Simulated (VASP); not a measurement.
# Zr2SeO (R-3m) in VASP: single point with PBE

Aim: the single point of Zr2SeO with PBE.

Everything below comes from runs of VASP 6.6.1. Logs are shortened: lines on timing, memory, paths and dates and some standing lists are left out, and cuts for length are marked.

**1. The cell of the first run**

The structure is trigonal, space group R-3m (No. 166). The conventional cell has a = 3.529 Å, b = 3.529 Å, c = 18.338 Å, α = 90.00°, β = 90.00°, γ = 120.00°. Within 3.1 Å of Zr (site symmetry 3m) lie 3 O at 2.31 Å and 3 Se at 2.83 Å and 3 Zr at 2.99 Å. Within 3.7 Å of Se (site symmetry -3m) lie 6 Zr at 2.83 Å and 6 Se at 3.53 Å and 6 O at 3.67 Å. O (site symmetry -3m) has 6 Zr at 2.31 Å within 3.1 Å.

**2. Single point, PBE**

File INCAR:

```
  PREC = Accurate
  ENCUT = 520
  EDIFF = 1E-6
  ISMEAR = 0
  SIGMA = 0.1
  LREAL = F
  LASPH = T
  NELM = 100
  ALGO = Normal
  ISIF = 2
  LWAVE = F
  LCHARG = T
  GGA = PE
  LELF = T
  LVHAR = T
  NBANDS = 26
```

File KPOINTS:

```
Automatic mesh
0
Gamma
  15 15 15
```

File POSCAR:

```
Zr2SeO
1.0
    1.7643931113      1.0186728378      6.1125275873
   -1.7643931113      1.0186728378      6.1125275873
    0.0000000000     -2.0373456755      6.1125275873
Zr Se O
2 1 1
Direct
    0.2736471536      0.2736471536      0.2736471536
    0.7263528464      0.7263528464      0.7263528464
    0.5000000000      0.5000000000      0.5000000000
    0.0000000000      0.0000000000      0.0000000000
```

Potentials or basis: VASP PAW PBE potentials, release 64 (Zr_sv, Se, O).

Started as:

```console
cat potpaw_PBE.64/Zr_sv/POTCAR potpaw_PBE.64/Se/POTCAR potpaw_PBE.64/O/POTCAR > POTCAR
mpirun -np 1 vasp_std > vasp.out
```

OUTCAR:

```text
PREC = Accurate
   ENCUT = 520
   EDIFF = 1E-6
   ISMEAR = 0
   LREAL = F
   LASPH = T
   NELM = 100
   ISIF = 2
   GGA = PE

 ion  position               nearest neighbor table
   1  0.274  0.274  0.274-   4 2.31   4 2.31   4 2.31   3 2.83   3 2.83   3 2.83   2 2.99   2 2.99
                             2 2.99
   2  0.726  0.726  0.726-   4 2.31   4 2.31   4 2.31   3 2.83   3 2.83   3 2.83   1 2.99   1 2.99
                             1 2.99
   3  0.500  0.500  0.500-   1 2.83   2 2.83   1 2.83   1 2.83   2 2.83   2 2.83
   4  0.000  0.000  0.000-   2 2.31   1 2.31   2 2.31   2 2.31   1 2.31   1 2.31

  LATTYP: Found a trigonal (rhomboedric) cell.
 ALAT       =     6.4431181044
 COS(alpha) =     0.8500216683

  Lattice vectors:

 A1 = (   1.7643931113,   1.0186728378,   6.1125275873)
 A2 = (  -1.7643931113,   1.0186728378,   6.1125275873)
 A3 = (   0.0000000000,  -2.0373456755,   6.1125275873)

Analysis of symmetry for initial positions (statically):
=====================================================================
 Subroutine PRICEL returns:
 Original cell was already a primitive cell.

 Routine SETGRP: Setting up the symmetry group for a
 trigonal (rhombohedral) supercell.

 Subroutine GETGRP returns: Found 12 space group operations
 (whereof 12 operations were pure point group operations)
 out of a pool of 12 trial point group operations.

The static configuration has the point symmetry D_3d.

Analysis of symmetry for dynamics (positions and initial velocities):
=====================================================================
 Subroutine PRICEL returns:
 Original cell was already a primitive cell.

 Routine SETGRP: Setting up the symmetry group for a
 trigonal (rhombohedral) supercell.

 Subroutine GETGRP returns: Found 12 space group operations
 (whereof 12 operations were pure point group operations)
 out of a pool of 12 trial point group operations.

The dynamic configuration has the point symmetry D_3d.

 Subroutine INISYM returns: Found 12 space group operations
 (whereof 12 operations are pure point group operations),
 and found     1 'primitive' translations

----------------------------------------------------------------------------------------

                                     Primitive cell

  volume of cell :      65.9177

[... 90 lines left out ...]
   ENCUT  =  520.0 eV  38.22 Ry    6.18 a.u.  11.98 11.98 11.98*2*pi/ulx,y,z
   NELM   =    100;   NELMIN=  2; NELMDL= -5     # of ELM steps
   EDIFF  = 0.1E-05   stopping-criterion for ELM
   LREAL  =      F    real-space projection
   EDIFFG = 0.1E-04   stopping-criterion for IOM
   NSW    =      0    number of steps for IOM
   IBRION =     -1    ionic relax: 0-MD 1-quasi-New 2-CG
   NFREE  =      0    steps in history (QN), initial steepest desc. (CG)
   ISIF   =      2    stress and relaxation
   ISYM   =      2    0-nonsym 1-usesym 2-fastsym
   POTIM  = 0.5000    time-step for ionic-motion
   TEBEG  =    0.0;   TEEND  =   0.0 temperature during run
   PSTRESS=    0.0 pullay stress
   NELECT =      36.0000    total number of electrons
   NUPDOWN=      -1.0000    fix difference up-down
   EMIN   =  10.00;   EMAX   =-10.00  energy-range for DOS
   EFERMI =   0.00;   METHOD = LEGACY
   ISMEAR =     0;   SIGMA  =   0.10  broadening in eV -4-tet -1-fermi 0-gaus
   EFERMI_NEDOS =   21; number of points for ismear=-14 and -15
   IALGO  =     38    algorithm
   IMIX   =      4    mixing-type and parameters
     AMIX     =   0.40;   BMIX     =  1.00
     AMIX_MAG =   1.60;   BMIX_MAG =  1.00
  volume/ion in A,a.u.               =      16.48       111.21
  Fermi-wavevector in a.u.,A,eV,Ry     =   1.338161  2.528757 24.363600  1.790674
  Thomas-Fermi vector in A             =   2.466653
   LORBIT       =      0    0 simple, 1 ext, 2 COOP (PROOUT), +10 PAW based schemes
   GGA     = PE    functional components
   LHFCALC =     F    Hartree Fock is set to
   AEXX    =    0.0000 exact exchange contribution
   IVDW    =     0    specifies the selected vdW correction
   LEPSILON=     F    determine dielectric tensor
   LRPA    =     F    only Hartree local field effects (RPA)
 non-spin polarized calculation
 Gauss-broadening in eV      SIGMA  =   0.10
  energy-cutoff  :      520.00
  volume of cell :       65.92
 maximum number of plane-waves:      1822
   NGX = 23   NGY = 23   NGZ = 23

 number of electron      36.0000002 magnetization

 Free energy of the ion-electron system (eV)
  ---------------------------------------------------
  ext. energy  EPLUGINS =         0.00000000
  ---------------------------------------------------
  free energy    TOTEN  =       -32.06886896 eV

  energy without entropy =      -32.05907076  energy(sigma->0) =      -32.06396986

 E-fermi :  10.1515     XC(G=0): -11.4742

 val. band max:       10.1488168921   @ k =  -0.2667  -0.4000   0.1333
 cond. band min:      10.1544091861   @ k =  -0.2667   0.4667   0.1333
 fundamental gap:      0.0055922940
 Fermi energy:        10.1514728643

 k-point     1 :       0.0000    0.0000    0.0000
  band No.  band energies     occupation
      1     -39.7142      2.00000
      2     -39.5456      2.00000
      3     -18.2942      2.00000
      4     -17.6605      2.00000
      5     -17.6605      2.00000
      6     -17.4786      2.00000
[... 685 lines left out ...]
     25      13.0948      0.00000
     26      13.4570      0.00000

 [... further k-points ...]

------------------------ aborting loop because EDIFF is reached ----------------------------------------

  FORCE on cell =-STRESS in cart. coord.  units (eV):
  Direction    XX          YY          ZZ          XY          YZ          ZX
  --------------------------------------------------------------------------------------
  -------------------------------------------------------------------------------------
  Total        0.0729182      0.0729182      0.0919213      0.0000000      0.0000000      0.0000000
  in kB        1.7723287      1.7723287      2.2342127      0.0000000      0.0000000      0.0000000
  external PRESSURE =       1.9262900 kB  Pullay stress =       0.0000000 kB

 VOLUME and BASIS-vectors are now :
 -----------------------------------------------------------------------------
  energy-cutoff  :      520.00
  volume of cell :       65.92
      direct lattice vectors                 reciprocal lattice vectors
     1.764393111  1.018672838  6.112527587     0.283383559  0.163611574  0.054532815
    -1.764393111  1.018672838  6.112527587    -0.283383559  0.163611574  0.054532815
     0.000000000 -2.037345676  6.112527587     0.000000000 -0.327223149  0.054532815

 POSITION                                       TOTAL-FORCE (eV/Angst)
 -----------------------------------------------------------------------------------
      0.00000      0.00000      5.01803        -0.000000     -0.000000     -0.016815
      0.00000      0.00000     13.31956        -0.000000      0.000000      0.016815
      0.00000      0.00000      9.16879         0.000000     -0.000000     -0.000000
      0.00000      0.00000      0.00000        -0.000000     -0.000000     -0.000000
 -----------------------------------------------------------------------------------
    total drift:                                0.000000     -0.000000      0.000000

  FREE ENERGIE OF THE ION-ELECTRON SYSTEM (eV)
  ---------------------------------------------------
  free  energy   TOTEN  =       -32.0688689640 eV

  energy  without entropy=      -32.0590707609  energy(sigma->0) =      -32.06396986
```

OSZICAR:

```text
N       E                     dE             d eps       ncg     rms          rms(c)
DAV:   1     0.297770684917E+03    0.29777E+03   -0.18887E+04 17904   0.136E+03
DAV:   2    -0.125196901016E+02   -0.31029E+03   -0.30242E+03 21176   0.373E+02
DAV:   3    -0.338698524534E+02   -0.21350E+02   -0.21040E+02 29266   0.812E+01
DAV:   4    -0.350333442191E+02   -0.11635E+01   -0.11597E+01 24360   0.164E+01
DAV:   5    -0.350587167403E+02   -0.25373E-01   -0.25364E-01 26434   0.217E+00    0.211E+01
DAV:   6    -0.322800084582E+02    0.27787E+01   -0.12648E+01 20848   0.222E+01    0.937E+00
DAV:   7    -0.321019341146E+02    0.17807E+00   -0.14071E+00 23390   0.725E+00    0.535E+00
DAV:   8    -0.320688478417E+02    0.33086E-01   -0.23093E-01 21036   0.308E+00    0.506E-01
DAV:   9    -0.320688036927E+02    0.44149E-04   -0.32300E-02 26328   0.105E+00    0.405E-01
DAV:  10    -0.320688308798E+02   -0.27187E-04   -0.29564E-03 22096   0.417E-01    0.118E-01
DAV:  11    -0.320688775905E+02   -0.46711E-04   -0.46469E-04 22516   0.149E-01    0.479E-02
DAV:  12    -0.320688702163E+02    0.73742E-05   -0.11683E-04 24834   0.788E-02    0.113E-02
DAV:  13    -0.320688699637E+02    0.25257E-06   -0.10069E-05 21232   0.223E-02    0.620E-03
DAV:  14    -0.320688689640E+02    0.99968E-06   -0.10625E-06 11290   0.752E-03
   1 F= -.32068869E+02 E0= -.32063970E+02  d E =-.979820E-02
```

stdout:

```text
POSCAR found type information on POSCAR ZrSeO
 POSCAR found :  3 types and       4 ions
 scaLAPACK will be used
 LDA part: xc-table for (Slater+PW92), standard interpolation
 POSCAR, INCAR and KPOINTS ok, starting setup
 FFT: planning ... GRIDC
 FFT: planning ... GRID_SOFT
 FFT: planning ... GRID
 WAVECAR not read
 entering main loop
```

Run time: 13 min. Hardware: 1 thread of Intel Xeon Platinum 8488C (Sapphire Rapids), shared host; peak memory 0.75 GiB.

What came out:

| Property | Result |
| --- | --- |
| Free energy | -32.0689 eV |
| Pressure | 0.2 GPa |
| Largest force | 0.017 eV/Å |
| Band gap on the k mesh | zero (bands 18 and 19 overlap by 1.53 eV) |

Forces in eV/Å, atoms in the order of the input:
```
Zr   0.000  0.000 -0.017
Zr   0.000  0.000  0.017
Se   0.000  0.000  0.000
O    0.000  0.000  0.000
```
